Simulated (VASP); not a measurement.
# GaN in VASP: a series of runs

The runs below take GaN through single point, with PBE.

All numbers are computed with VASP 6.6.1; they aren't measurements. Logs are shortened: lines on timing, memory, paths and dates and some standing lists are left out, and cuts for length are marked.

### Step 1. The cell of the first run

The cell holds a slab with vacuum, 2 atoms: a = 3.095 Å, b = 3.095 Å, c = 28.000 Å, α = 90.00°, β = 90.00°, γ = 120.00°.

### Step 2. Single point, PBE

Contents of INCAR:

```
SYSTEM = GaN
PREC = Accurate
ENCUT = 520
EDIFF = 1E-6
ISMEAR = 0
SIGMA = 0.02
LREAL = .False.
LASPH = .True.
NELM = 120
ALGO = Normal
ISIF = 2
LWAVE = .False.
LCHARG = .False.
LDIPOL = .True.
IDIPOL = 3
DIPOL = 0.5 0.5 0.500
GGA = PE
NBANDS = 16
GGA_COMPAT = .False.
NELMDL = -8
```

Contents of KPOINTS:

```
regular mesh
0
Gamma
  12 12 1
  0 0 0
```

Contents of POSCAR:

```
GaN
1.0
    3.0950000000      0.0000000000      0.0000000000
   -1.5475000000      2.6803486247      0.0000000000
    0.0000000000      0.0000000000     28.0000000000
Ga N
1 1
Direct
    0.3333333333      0.6666666667      0.5127500000
    0.6666666667      0.3333333333      0.4872500000
```

Potentials or basis: VASP PAW PBE potentials, release 64 (Ga_d, N).

Run with:

```
$ cat potpaw_PBE.64/Ga_d/POTCAR potpaw_PBE.64/N/POTCAR > POTCAR
$ mpirun -np 1 vasp_std > vasp.out
```

OUTCAR:

```text
SYSTEM = GaN
   PREC = Accurate
   ENCUT = 520
   EDIFF = 1E-6
   ISMEAR = 0
   LREAL = .False.
   LASPH = .True.
   NELM = 120
   ISIF = 2
   GGA = PE
   NELMDL = -8

 ion  position               nearest neighbor table
   1  0.333  0.667  0.513-   2 1.92   2 1.92   2 1.92
   2  0.667  0.333  0.487-   1 1.92   1 1.92   1 1.92

  LATTYP: Found a hexagonal cell.
 ALAT       =     3.0950000000
 C/A-ratio  =     9.0468497577

  Lattice vectors:

 A1 = (   3.0950000000,   0.0000000000,   0.0000000000)
 A2 = (  -1.5475000000,   2.6803486247,   0.0000000000)
 A3 = (   0.0000000000,   0.0000000000,  28.0000000000)

Analysis of symmetry for initial positions (statically):
=====================================================================
 Subroutine PRICEL returns:
 Original cell was already a primitive cell.

 Routine SETGRP: Setting up the symmetry group for a
 hexagonal supercell.

 Subroutine GETGRP returns: Found  6 space group operations
 (whereof  6 operations were pure point group operations)
 out of a pool of 24 trial point group operations.

The static configuration has the point symmetry C_3v.

Analysis of symmetry for dynamics (positions and initial velocities):
=====================================================================
 Subroutine PRICEL returns:
 Original cell was already a primitive cell.

 Routine SETGRP: Setting up the symmetry group for a
 hexagonal supercell.

 Subroutine GETGRP returns: Found  6 space group operations
 (whereof  6 operations were pure point group operations)
 out of a pool of 24 trial point group operations.

The dynamic configuration has the point symmetry C_3v.

 Subroutine INISYM returns: Found  6 space group operations
 (whereof  6 operations are pure point group operations),
 and found     1 'primitive' translations

----------------------------------------------------------------------------------------

                                     Primitive cell

  volume of cell :     232.2790

  direct lattice vectors                    reciprocal lattice vectors
     3.095000000  0.000000000  0.000000000     0.323101777  0.186542898  0.000000000
    -1.547500000  2.680348625  0.000000000     0.000000000  0.373085796  0.000000000
     0.000000000  0.000000000 28.000000000     0.000000000  0.000000000  0.035714286

  length of vectors
     3.095000000  3.095000000 28.000000000     0.373085796  0.373085796  0.035714286

  position of ions in fractional coordinates (direct lattice)
     0.333333333  0.666666667  0.512750000
     0.666666667  0.333333333  0.487250000

  ion indices of the primitive-cell ions
   primitive index   ion index
                 1           1
                 2           2

----------------------------------------------------------------------------------------

 KPOINTS: regular mesh

Automatic generation of k-mesh.
 Grid dimensions read from file:
 generate k-points for:   12   12    1

 Generating k-lattice:

  Cartesian coordinates                     Fractional coordinates (reciprocal lattice)
     0.026925148  0.015545241  0.000000000     0.083333333  0.000000000  0.000000000
     0.000000000  0.031090483  0.000000000     0.000000000  0.083333333  0.000000000
     0.000000000  0.000000000  0.035714286     0.000000000  0.000000000  1.000000000

  Length of vectors
     0.031090483  0.031090483  0.035714286

  Shift w.r.t. Gamma in fractional coordinates (k-lattice)
     0.000000000  0.000000000  0.000000000

 Subroutine IBZKPT returns following result:
 ===========================================

 Found     19 irreducible k-points:

 Following reciprocal coordinates:
            Coordinates               Weight
  0.000000  0.000000  0.000000      1.000000
  0.083333  0.000000  0.000000      6.000000
  0.166667  0.000000  0.000000      6.000000
  0.250000  0.000000  0.000000      6.000000
  0.333333  0.000000  0.000000      6.000000
  0.416667 -0.000000  0.000000      6.000000
[... 11 lines left out ...]
  0.333333  0.250000  0.000000     12.000000
  0.333333  0.333333  0.000000      2.000000
   k-points           NKPTS =     19   k-points in BZ     NKDIM =     19   number of bands    NBANDS=     16
   number of dos      NEDOS =    301   number of ions     NIONS =      2
   total plane-waves  NPLWV = 120960
   dimension x,y,z NGX =    24 NGY =   24 NGZ =  210
   dimension x,y,z NGXF=    48 NGYF=   48 NGZF=  420
   ions per type =               1   1
   NGX,Y,Z   is equivalent  to a cutoff of  12.89, 12.89, 12.47 a.u.
   NGXF,Y,Z  is equivalent  to a cutoff of  25.78, 25.78, 24.94 a.u.
 SYSTEM =  GaN
   PREC   = accura    normal or accurate (medium, high low for compatibility)
   ISTART =      0    job   : 0-new  1-cont  2-samecut
   ICHARG =      2    charge: 1-file 2-atom 10-const
   ISPIN  =      1    spin polarized calculation?
   LNONCOLLINEAR =      F non collinear calculations
   LSORBIT =      F    spin-orbit coupling
   LASPH  =      T    aspherical Exc in radial PAW
   ENCUT  =  520.0 eV  38.22 Ry    6.18 a.u.   5.75  5.75 52.06*2*pi/ulx,y,z
   NELM   =    120;   NELMIN=  2; NELMDL= -8     # of ELM steps
   EDIFF  = 0.1E-05   stopping-criterion for ELM
   LREAL  =      F    real-space projection
   EDIFFG = 0.1E-04   stopping-criterion for IOM
   NSW    =      0    number of steps for IOM
   IBRION =     -1    ionic relax: 0-MD 1-quasi-New 2-CG
   NFREE  =      0    steps in history (QN), initial steepest desc. (CG)
   ISIF   =      2    stress and relaxation
   ISYM   =      2    0-nonsym 1-usesym 2-fastsym
   POTIM  = 0.5000    time-step for ionic-motion
   TEBEG  =    0.0;   TEEND  =   0.0 temperature during run
   PSTRESS=    0.0 pullay stress
   NELECT =      18.0000    total number of electrons
   NUPDOWN=      -1.0000    fix difference up-down
   EMIN   =  10.00;   EMAX   =-10.00  energy-range for DOS
   EFERMI =   0.00;   METHOD = LEGACY
   ISMEAR =     0;   SIGMA  =   0.02  broadening in eV -4-tet -1-fermi 0-gaus
   EFERMI_NEDOS =   21; number of points for ismear=-14 and -15
   IALGO  =     38    algorithm
   IMIX   =      4    mixing-type and parameters
     AMIX     =   0.40;   BMIX     =  1.00
     AMIX_MAG =   1.60;   BMIX_MAG =  1.00
  volume/ion in A,a.u.               =     116.14       783.75
  Fermi-wavevector in a.u.,A,eV,Ry     =   0.697958  1.318949  6.628007  0.487145
  Thomas-Fermi vector in A             =   1.781429
   LORBIT       =      0    0 simple, 1 ext, 2 COOP (PROOUT), +10 PAW based schemes
   GGA     = PE    functional components
   LHFCALC =     F    Hartree Fock is set to
   AEXX    =    0.0000 exact exchange contribution
   IVDW    =     0    specifies the selected vdW correction
   LEPSILON=     F    determine dielectric tensor
   LRPA    =     F    only Hartree local field effects (RPA)
 non-spin polarized calculation
 Gauss-broadening in eV      SIGMA  =   0.02
  energy-cutoff  :      520.00
  volume of cell :      232.28
 maximum number of plane-waves:      6308
 NGX is ok and might be reduce to    24
   NGX = 11   NGY = 11   NGZ =105

 number of electron      17.9999998 magnetization

 dipolmoment           0.000000      0.000000     -0.159445 electrons x Angstroem

 Free energy of the ion-electron system (eV)
  ---------------------------------------------------
  ext. energy  EPLUGINS =         0.00000000
  ---------------------------------------------------
  free energy    TOTEN  =       -10.38679287 eV

  energy without entropy =      -10.38679287  energy(sigma->0) =      -10.38679287

 E-fermi :  -3.8687     XC(G=0):  -1.7410

 val. band max:       -3.9804234778   @ k =   0.0000   0.0000   0.0000
 cond. band min:      -3.1754304922   @ k =   0.0000   0.0000   0.0000
 fundamental gap:      0.8049929856
 Fermi energy:        -3.8687212828

 k-point     1 :       0.0000    0.0000    0.0000
  band No.  band energies     occupation
      1     -19.2243      2.00000
      2     -17.7319      2.00000
      3     -17.7319      2.00000
      4     -17.5341      2.00000
      5     -17.5341      2.00000
      6     -17.2710      2.00000
[... 8 lines left out ...]
     15       2.5028      0.00000
     16       2.6442      0.00000

 k-point     2 :       0.0833    0.0000    0.0000
  band No.  band energies     occupation
      1     -19.1818      2.00000
      2     -17.7398      2.00000
      3     -17.7221      2.00000
      4     -17.5414      2.00000
      5     -17.5300      2.00000
      6     -17.2111      2.00000
[... 8 lines left out ...]
     15       2.6373      0.00000
     16       2.8153      0.00000

 k-point     3 :       0.1667    0.0000    0.0000
  band No.  band energies     occupation
      1     -19.0802      2.00000
      2     -17.7456      2.00000
      3     -17.6998      2.00000
      4     -17.5589      2.00000
      5     -17.5141      2.00000
      6     -17.0317      2.00000
[... 8 lines left out ...]
     15       2.9865      0.00000
     16       3.2980      0.00000

 k-point     4 :       0.2500    0.0000    0.0000
  band No.  band energies     occupation
      1     -18.9788      2.00000
      2     -17.7330      2.00000
      3     -17.6806      2.00000
      4     -17.5767      2.00000
      5     -17.4800      2.00000
      6     -16.7173      2.00000
[... 8 lines left out ...]
     15       3.2025      0.00000
     16       3.8992      0.00000

 k-point     5 :       0.3333    0.0000    0.0000
  band No.  band energies     occupation
      1     -18.9192      2.00000
      2     -17.7177      2.00000
      3     -17.6721      2.00000
      4     -17.5817      2.00000
      5     -17.4335      2.00000
      6     -16.2767      2.00000
[... 8 lines left out ...]
     15       4.0162      0.00000
     16       4.6908      0.00000

 k-point     6 :       0.4167   -0.0000    0.0000
  band No.  band energies     occupation
      1     -18.8974      2.00000
      2     -17.7150      2.00000
      3     -17.6706      2.00000
      4     -17.5736      2.00000
      5     -17.3939      2.00000
      6     -15.8305      2.00000
[... 8 lines left out ...]
     15       4.7967      0.00000
     16       5.5344      0.00000

 k-point     7 :       0.5000    0.0000    0.0000
  band No.  band energies     occupation
      1     -18.8932      2.00000
      2     -17.7163      2.00000
      3     -17.6707      2.00000
      4     -17.5684      2.00000
      5     -17.3785      2.00000
      6     -15.6277      2.00000
[... 8 lines left out ...]
     15       4.7252      0.00000
     16       5.2824      0.00000

 k-point     8 :       0.0833    0.0833    0.0000
  band No.  band energies     occupation
      1     -19.1099      2.00000
      2     -17.7467      2.00000
      3     -17.7057      2.00000
      4     -17.5528      2.00000
      5     -17.5210      2.00000
      6     -17.0916      2.00000
[... 8 lines left out ...]
     15       2.8846      0.00000
     16       3.1493      0.00000

 k-point     9 :       0.1667    0.0833    0.0000
  band No.  band energies     occupation
      1     -19.0099      2.00000
      2     -17.7415      2.00000
      3     -17.6865      2.00000
      4     -17.5695      2.00000
      5     -17.4971      2.00000
      6     -16.8419      2.00000
[... 8 lines left out ...]
     15       3.2738      0.00000
     16       3.7487      0.00000
[... 77 lines left out ...]
 k-point    14 :       0.2500    0.1667    0.0000
  band No.  band energies     occupation
      1     -18.8946      2.00000
      2     -17.7125      2.00000
      3     -17.6759      2.00000
      4     -17.5845      2.00000
      5     -17.4433      2.00000
      6     -16.0629      2.00000
[... 8 lines left out ...]
     15       4.3645      0.00000
     16       4.5750      0.00000

 k-point    15 :       0.3333    0.1667    0.0000
  band No.  band energies     occupation
      1     -18.8760      2.00000
      2     -17.7088      2.00000
      3     -17.6724      2.00000
      4     -17.5776      2.00000
      5     -17.4253      2.00000
      6     -15.6357      2.00000
[... 8 lines left out ...]
     15       4.9439      0.00000
     16       5.5105      0.00000

 k-point    16 :       0.4167    0.1667    0.0000
  band No.  band energies     occupation
      1     -18.8717      2.00000
      2     -17.7090      2.00000
      3     -17.6721      2.00000
      4     -17.5715      2.00000
      5     -17.4194      2.00000
      6     -15.4481      2.00000
[... 8 lines left out ...]
     15       5.1612      0.00000
     16       5.3571      0.00000

 k-point    17 :       0.2500    0.2500    0.0000
  band No.  band energies     occupation
      1     -18.8701      2.00000
      2     -17.7146      2.00000
      3     -17.6604      2.00000
      4     -17.5853      2.00000
      5     -17.4408      2.00000
      6     -15.6382      2.00000
[... 8 lines left out ...]
     15       4.6433      0.00000
     16       5.6204      0.00000

 k-point    18 :       0.3333    0.2500    0.0000
  band No.  band energies     occupation
      1     -18.8594      2.00000
      2     -17.7198      2.00000
      3     -17.6476      2.00000
      4     -17.5796      2.00000
      5     -17.4459      2.00000
      6     -15.3432      2.00000
[... 8 lines left out ...]
     15       5.9083      0.00000
     16       6.0192      0.00000

 k-point    19 :       0.3333    0.3333    0.0000
  band No.  band energies     occupation
      1     -18.8533      2.00000
      2     -17.7255      2.00000
      3     -17.6319      2.00000
      4     -17.5819      2.00000
      5     -17.4583      2.00000
      6     -15.2280      2.00000
[... 8 lines left out ...]
     15       6.2144      0.00000
     16       6.3914      0.00000

------------------------ aborting loop because EDIFF is reached ----------------------------------------

 vacuum level on the upper side and lower side of the slab       (xc-potential included)        -1.714         1.697

  FORCE on cell =-STRESS in cart. coord.  units (eV):
  Direction    XX          YY          ZZ          XY          YZ          ZX
  --------------------------------------------------------------------------------------
  -------------------------------------------------------------------------------------
  Total        1.4624478      1.4624478     -2.2472593      0.0000000      0.0000000      0.0000000
  in kB       10.0874407     10.0874407    -15.5007888      0.0000000      0.0000000      0.0000000
  external PRESSURE =       1.5580308 kB  Pullay stress =       0.0000000 kB

 VOLUME and BASIS-vectors are now :
 -----------------------------------------------------------------------------
  energy-cutoff  :      520.00
  volume of cell :      232.28
      direct lattice vectors                 reciprocal lattice vectors
     3.095000000  0.000000000  0.000000000     0.323101777  0.186542898  0.000000000
    -1.547500000  2.680348625  0.000000000     0.000000000  0.373085796  0.000000000
     0.000000000  0.000000000 28.000000000     0.000000000  0.000000000  0.035714286

 POSITION                                       TOTAL-FORCE (eV/Angst)
 -----------------------------------------------------------------------------------
     -0.00000      1.78690     14.35700        -0.000000     -0.000000     -3.135264
      1.54750      0.89345     13.64300         0.000000      0.000000      3.135264
 -----------------------------------------------------------------------------------
    total drift:                                0.000000     -0.000001     -0.000547

  FREE ENERGIE OF THE ION-ELECTRON SYSTEM (eV)
  ---------------------------------------------------
  free  energy   TOTEN  =       -10.3867928663 eV

  energy  without entropy=      -10.3867928663  energy(sigma->0) =      -10.38679287

 vacuum level on the upper side and lower side of the slab        -0.731         2.746
```

Run time: 2.1 min. Hardware: 1 thread of Intel Xeon (Emerald Rapids), shared host; peak memory 0.34 GiB.

What came out:

```yaml
Free_energy: -10.3868 eV
Largest_force: 3.135 eV/Å
Band_gap_on_the_k_mesh: 0.81 eV
```

Forces in eV/Å, atoms in the order of the input:
```
Ga   0.000  0.000 -3.135
N    0.000  0.000  3.135
```

(Continued in part 2 of 2.)
